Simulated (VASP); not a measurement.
# RhCl4 in VASP: further runs

Runs on RhCl4. Level: PBE. Tasks: single point.

Everything below comes from runs of VASP 6.6.1. Logs are shortened: lines on timing, memory, paths and dates and some standing lists are left out, and cuts for length are marked.

## (1) The cell of the first run

The typed cell holds 5 atoms: a = 6.067 Å, b = 6.067 Å, c = 4.227 Å, α = 90.00°, β = 90.00°, γ = 120.00°.

The cell was generated, and may not be a known phase.

## (2) Single point, PBE, collinear spin, ferromagnetic start

Input file INCAR:

```
ALGO = Normal ; EDIFF = 1E-6
ENCUT = 500 ; GGA = PE
GGA_COMPAT = F ; ISIF = 2
ISMEAR = 0 ; ISPIN = 2
LASPH = T ; LCHARG = T
LELF = T ; LMAXMIX = 4
LORBIT = 11 ; LREAL = F
LVHAR = T ; LWAVE = F
MAGMOM = 1 0 0 0 0 ; NBANDS = 34
NELM = 200 ; PREC = Accurate
SIGMA = 0.15
```

Input file KPOINTS:

```
k-points
0
Gamma
  3 3 2
```

Input file POSCAR:

```
RhCl4
1.0
    6.0670015142      0.0000000000      0.0000000000
   -3.0335007571      5.2541774361      0.0000000000
    0.0000000000      0.0000000000      4.2269064038
Rh Cl
1 4
Direct
    0.0000000000      0.0000000000      0.5000000000
    0.5000185261      0.0000000000      0.0000000000
    0.0000000000      0.5000185261      0.0000000000
    0.4999814739      0.4999814739      0.0000000000
    0.0000000000      0.0000000000      0.0000000000
```

Potentials or basis: VASP PAW PBE potentials, release 64 (Rh_pv, Cl).

Command:

```console
cat potpaw_PBE.64/Rh_pv/POTCAR potpaw_PBE.64/Cl/POTCAR > POTCAR
mpirun -np 1 vasp_std > vasp.out
```

OUTCAR:

```text
EDIFF = 1E-6
   ENCUT = 500
   GGA = PE
   ISIF = 2
   ISMEAR = 0
   ISPIN = 2
   LASPH = T
   LORBIT = 11
   LREAL = F
   NELM = 200
   PREC = Accurate

 ion  position               nearest neighbor table
   1  0.000  0.000  0.500-   5 2.11   5 2.11
   2  0.500  0.000  0.000-
   3  0.000  0.500  0.000-
   4  0.500  0.500  0.000-
   5  0.000  0.000  0.000-   1 2.11   1 2.11

  LATTYP: Found a hexagonal cell.
 ALAT       =     6.0670015142
 C/A-ratio  =     0.6967043595

  Lattice vectors:

 A1 = (   6.0670015142,   0.0000000000,   0.0000000000)
 A2 = (  -3.0335007571,   5.2541774361,   0.0000000000)
 A3 = (   0.0000000000,   0.0000000000,   4.2269064038)

Analysis of symmetry for initial positions (statically):
=====================================================================
 Subroutine PRICEL returns:
 Original cell was already a primitive cell.

 Routine SETGRP: Setting up the symmetry group for a
 hexagonal supercell.

 Subroutine GETGRP returns: Found 12 space group operations
 (whereof 12 operations were pure point group operations)
 out of a pool of 24 trial point group operations.

The static configuration has the point symmetry D_3h.

Analysis of symmetry for dynamics (positions and initial velocities):
=====================================================================
 Subroutine PRICEL returns:
 Original cell was already a primitive cell.

 Routine SETGRP: Setting up the symmetry group for a
 hexagonal supercell.

 Subroutine GETGRP returns: Found 12 space group operations
 (whereof 12 operations were pure point group operations)
 out of a pool of 24 trial point group operations.

The dynamic configuration has the point symmetry D_3h.

Analysis of structural, dynamic, and magnetic symmetry:
=====================================================================
 Subroutine PRICEL returns:
 Original cell was already a primitive cell.

 Routine SETGRP: Setting up the symmetry group for a
 hexagonal supercell.

 Subroutine GETGRP returns: Found 12 space group operations
 (whereof 12 operations were pure point group operations)
 out of a pool of 24 trial point group operations.

The overall configuration has the point symmetry D_3h.

 Subroutine INISYM returns: Found 12 space group operations
 (whereof 12 operations are pure point group operations),
 and found     1 'primitive' translations

----------------------------------------------------------------------------------------

                                     Primitive cell

  volume of cell :     134.7415

  direct lattice vectors                    reciprocal lattice vectors
     6.067001514  0.000000000  0.000000000     0.164826067  0.095162374  0.000000000
    -3.033500757  5.254177436  0.000000000     0.000000000  0.190324749  0.000000000
     0.000000000  0.000000000  4.226906404     0.000000000  0.000000000  0.236579641

  length of vectors
     6.067001514  6.067001514  4.226906404     0.190324749  0.190324749  0.236579641

  position of ions in fractional coordinates (direct lattice)
     0.000000000  0.000000000  0.500000000
     0.500018526  0.000000000  0.000000000
     0.000000000  0.500018526  0.000000000
     0.499981474  0.499981474  0.000000000
     0.000000000  0.000000000  0.000000000

  ion indices of the primitive-cell ions
   primitive index   ion index
                 1           1
                 2           2
                 3           3
                 4           4
                 5           5

----------------------------------------------------------------------------------------

 KPOINTS: k-points

Automatic generation of k-mesh.
 Grid dimensions read from file:
 generate k-points for:    3    3    2

 Generating k-lattice:

  Cartesian coordinates                     Fractional coordinates (reciprocal lattice)
     0.054942022  0.031720791  0.000000000     0.333333333  0.000000000  0.000000000
     0.000000000  0.063441583  0.000000000     0.000000000  0.333333333  0.000000000
     0.000000000  0.000000000  0.118289821     0.000000000  0.000000000  0.500000000

  Length of vectors
     0.063441583  0.063441583  0.118289821

  Shift w.r.t. Gamma in fractional coordinates (k-lattice)
     0.000000000  0.000000000  0.000000000

 Subroutine IBZKPT returns following result:
 ===========================================

 Found      6 irreducible k-points:

 Following reciprocal coordinates:
            Coordinates               Weight
  0.000000  0.000000  0.000000      1.000000
  0.333333 -0.000000  0.000000      6.000000
  0.333333  0.333333  0.000000      2.000000
  0.000000  0.000000  0.500000      1.000000
  0.333333 -0.000000  0.500000      6.000000
  0.333333  0.333333  0.500000      2.000000
   k-points           NKPTS =      6   k-points in BZ     NKDIM =      6   number of bands    NBANDS=     34
   number of dos      NEDOS =    301   number of ions     NIONS =      5
   total plane-waves  NPLWV =  73728
   dimension x,y,z NGX =    48 NGY =   48 NGZ =   32
   dimension x,y,z NGXF=    96 NGYF=   96 NGZF=   64
   ions per type =               1   4
   NGX,Y,Z   is equivalent  to a cutoff of  13.15, 13.15, 12.59 a.u.
   NGXF,Y,Z  is equivalent  to a cutoff of  26.31, 26.31, 25.17 a.u.
 SYSTEM =  unknown system
   PREC   = accura    normal or accurate (medium, high low for compatibility)
   ISTART =      0    job   : 0-new  1-cont  2-samecut
   ICHARG =      2    charge: 1-file 2-atom 10-const
   ISPIN  =      2    spin polarized calculation?
   LNONCOLLINEAR =      F non collinear calculations
   LSORBIT =      F    spin-orbit coupling
   LASPH  =      T    aspherical Exc in radial PAW
   ENCUT  =  500.0 eV  36.75 Ry    6.06 a.u.  11.06 11.06  7.71*2*pi/ulx,y,z
   NELM   =    200;   NELMIN=  2; NELMDL= -5     # of ELM steps
   EDIFF  = 0.1E-05   stopping-criterion for ELM
   LREAL  =      F    real-space projection
   EDIFFG = 0.1E-04   stopping-criterion for IOM
   NSW    =      0    number of steps for IOM
   IBRION =     -1    ionic relax: 0-MD 1-quasi-New 2-CG
   NFREE  =      0    steps in history (QN), initial steepest desc. (CG)
   ISIF   =      2    stress and relaxation
   ISYM   =      2    0-nonsym 1-usesym 2-fastsym
   POTIM  = 0.5000    time-step for ionic-motion
   TEBEG  =    0.0;   TEEND  =   0.0 temperature during run
   PSTRESS=    0.0 pullay stress
   NELECT =      43.0000    total number of electrons
   NUPDOWN=      -1.0000    fix difference up-down
   EMIN   =  10.00;   EMAX   =-10.00  energy-range for DOS
   EFERMI =   0.00;   METHOD = LEGACY
   ISMEAR =     0;   SIGMA  =   0.15  broadening in eV -4-tet -1-fermi 0-gaus
   EFERMI_NEDOS =   21; number of points for ismear=-14 and -15
   IALGO  =     38    algorithm
   IMIX   =      4    mixing-type and parameters
     AMIX     =   0.40;   BMIX     =  1.00
     AMIX_MAG =   1.60;   BMIX_MAG =  1.00
  volume/ion in A,a.u.               =      26.95       181.86
  Fermi-wavevector in a.u.,A,eV,Ry     =   1.118743  2.114119 17.028873  1.251587
  Thomas-Fermi vector in A             =   2.255377
   LORBIT       =     11    0 simple, 1 ext, 2 COOP (PROOUT), +10 PAW based schemes
   GGA     = PE    functional components
   LHFCALC =     F    Hartree Fock is set to
   AEXX    =    0.0000 exact exchange contribution
   IVDW    =     0    specifies the selected vdW correction
   LEPSILON=     F    determine dielectric tensor
   LRPA    =     F    only Hartree local field effects (RPA)
 spin polarized calculation
 Gauss-broadening in eV      SIGMA  =   0.15
  energy-cutoff  :      500.00
  volume of cell :      134.74
 maximum number of plane-waves:      3462
 NGX is ok and might be reduce to    48
   NGX = 23   NGY = 23   NGZ = 15

 number of electron      42.9999990 magnetization       0.0014764

 number of electron      42.9999990 magnetization      -0.0010444

 Free energy of the ion-electron system (eV)
  ---------------------------------------------------
  ext. energy  EPLUGINS =         0.00000000
  ---------------------------------------------------
  free energy    TOTEN  =       -11.41004322 eV

  energy without entropy =      -11.37601918  energy(sigma->0) =      -11.39303120

 E-fermi :   0.7223     XC(G=0):  -8.3541

 val. band max:        0.6843238178   @ k =   0.0000   0.0000   0.5000
 cond. band min:       1.1358423760   @ k =   0.0000   0.0000   0.5000
 fundamental gap:      0.4515185582
 Fermi energy:         0.7223281590

 spin component 1

 k-point     1 :       0.0000    0.0000    0.0000
  band No.  band energies     occupation
      1     -46.0150      1.00000
      2     -44.5177      1.00000
      3     -44.5177      1.00000
      4     -16.4379      1.00000
      5     -13.2481      1.00000
      6     -12.2923      1.00000
[... 25 lines left out ...]
     32      11.5011      0.00000
     33      11.5454      0.00000

 k-point     2 :       0.3333   -0.0000    0.0000
  band No.  band energies     occupation
      1     -46.0150      1.00000
      2     -44.5177      1.00000
      3     -44.5177      1.00000
      4     -16.4096      1.00000
      5     -13.1432      1.00000
      6     -12.5507      1.00000
[... 25 lines left out ...]
     32      11.7749      0.00000
     33      12.0565      0.00000
[... 106 lines left out ...]
     32      11.7662      0.00000
     33      12.5759      0.00000

 k-point     6 :       0.3333    0.3333    0.5000
  band No.  band energies     occupation
      1     -46.0246      1.00000
      2     -44.5175      1.00000
      3     -44.5175      1.00000
      4     -15.6488      1.00000
      5     -12.8622      1.00000
      6     -12.8622      1.00000
[... 25 lines left out ...]
     32      12.5069      0.00000
     33      13.2887      0.00000
 Fermi energy:         0.7223281590

 spin component 2

 k-point     1 :       0.0000    0.0000    0.0000
  band No.  band energies     occupation
      1     -46.0155      1.00000
      2     -44.5184      1.00000
      3     -44.5184      1.00000
      4     -16.4378      1.00000
      5     -13.2482      1.00000
      6     -12.2924      1.00000
[... 25 lines left out ...]
     32      11.5011      0.00000
     33      11.5099      0.00000

 k-point     2 :       0.3333   -0.0000    0.0000
  band No.  band energies     occupation
      1     -46.0155      1.00000
      2     -44.5184      1.00000
      3     -44.5184      1.00000
      4     -16.4095      1.00000
      5     -13.1432      1.00000
      6     -12.5508      1.00000
[... 25 lines left out ...]
     32      11.7749      0.00000
     33      12.0565      0.00000
[... 106 lines left out ...]
     32      11.7662      0.00000
     33      12.5759      0.00000

 k-point     6 :       0.3333    0.3333    0.5000
  band No.  band energies     occupation
      1     -46.0251      1.00000
      2     -44.5182      1.00000
      3     -44.5182      1.00000
      4     -15.6487      1.00000
      5     -12.8622      1.00000
      6     -12.8622      1.00000
[... 25 lines left out ...]
     32      12.5068      0.00000
     33      13.2886      0.00000
 [bands above 33 left out]

------------------------ aborting loop because EDIFF is reached ----------------------------------------

  FORCE on cell =-STRESS in cart. coord.  units (eV):
  Direction    XX          YY          ZZ          XY          YZ          ZX
  --------------------------------------------------------------------------------------
  -------------------------------------------------------------------------------------
  Total        0.3674697      0.3674697      0.2094573      0.0000000      0.0000000      0.0000000
  in kB        4.3694890      4.3694890      2.4906040      0.0000000      0.0000000      0.0000000
  external PRESSURE =       3.7431940 kB  Pullay stress =       0.0000000 kB

 VOLUME and BASIS-vectors are now :
 -----------------------------------------------------------------------------
  energy-cutoff  :      500.00
  volume of cell :      134.74
      direct lattice vectors                 reciprocal lattice vectors
     6.067001514  0.000000000  0.000000000     0.164826067  0.095162374  0.000000000
    -3.033500757  5.254177436  0.000000000     0.000000000  0.190324749  0.000000000
     0.000000000  0.000000000  4.226906404     0.000000000  0.000000000  0.236579641

 POSITION                                       TOTAL-FORCE (eV/Angst)
 -----------------------------------------------------------------------------------
      0.00000      0.00000      2.11345        -0.000000     -0.000000     -0.000000
      3.03361      0.00000      0.00000        -0.000323     -0.000000     -0.000000
     -1.51681      2.62719      0.00000         0.000161     -0.000279     -0.000000
      1.51669      2.62699      0.00000         0.000161      0.000279      0.000000
      0.00000      0.00000      0.00000         0.000000     -0.000000     -0.000000
 -----------------------------------------------------------------------------------
    total drift:                                0.000000      0.000000      0.000000

  FREE ENERGIE OF THE ION-ELECTRON SYSTEM (eV)
  ---------------------------------------------------
  free  energy   TOTEN  =       -11.4100432226 eV

  energy  without entropy=      -11.3760191784  energy(sigma->0) =      -11.39303120

 total charge

# of ion       s       p       d       tot
------------------------------------------
    1        0.170   6.180   7.312  13.663
    2        1.628   3.334   0.000   4.963
    3        1.628   3.334   0.000   4.963
    4        1.628   3.334   0.000   4.963
    5        1.627   3.399   0.000   5.026
--------------------------------------------------
tot          6.682  19.583   7.312  33.577

 magnetization (x)

# of ion       s       p       d       tot
------------------------------------------
    1       -0.000  -0.000  -0.000  -0.000
    2       -0.000  -0.000   0.000  -0.000
    3       -0.000  -0.000   0.000  -0.000
    4       -0.000  -0.000   0.000  -0.000
    5        0.000   0.000   0.000   0.000
--------------------------------------------------
tot         -0.000  -0.000  -0.000  -0.000
```

Run time: 75 s. Hardware: 1 thread of Intel Xeon 8481C, shared host; peak memory 0.32 GiB.

What came out:

```yaml
Free_energy: -11.4100 eV
Pressure: 0.4 GPa
Net_moment: 0.00 μB per cell
Valence_electrons_inside_the_program's_atomic_spheres: Rh 13.66; Cl 4.96, 5.03 (each value once)
```

Levels at points of the mesh, in eV from the Fermi level:
Spin up:
```tsv
k point	band 19	band 20	band 21	band 22	band 23	band 24
(0.00, 0.00, 0.00)	-0.63	-0.55	-0.55	-0.07	0.73	0.73
(0.00, 0.00, 0.50)	-0.04	0.41	0.41	0.84	0.98	0.98
```
Spin down:
| k point | band 19 | band 20 | band 21 | band 22 | band 23 | band 24 |
| --- | --- | --- | --- | --- | --- | --- |
| (0.00, 0.00, 0.00) | -0.63 | -0.55 | -0.55 | -0.07 | 0.73 | 0.73 |
| (0.00, 0.00, 0.50) | -0.04 | 0.41 | 0.41 | 0.83 | 0.98 | 0.98 |

Caveat: the k points lie up to 0.74 Å⁻¹ apart.

[end of part 1 of 2]
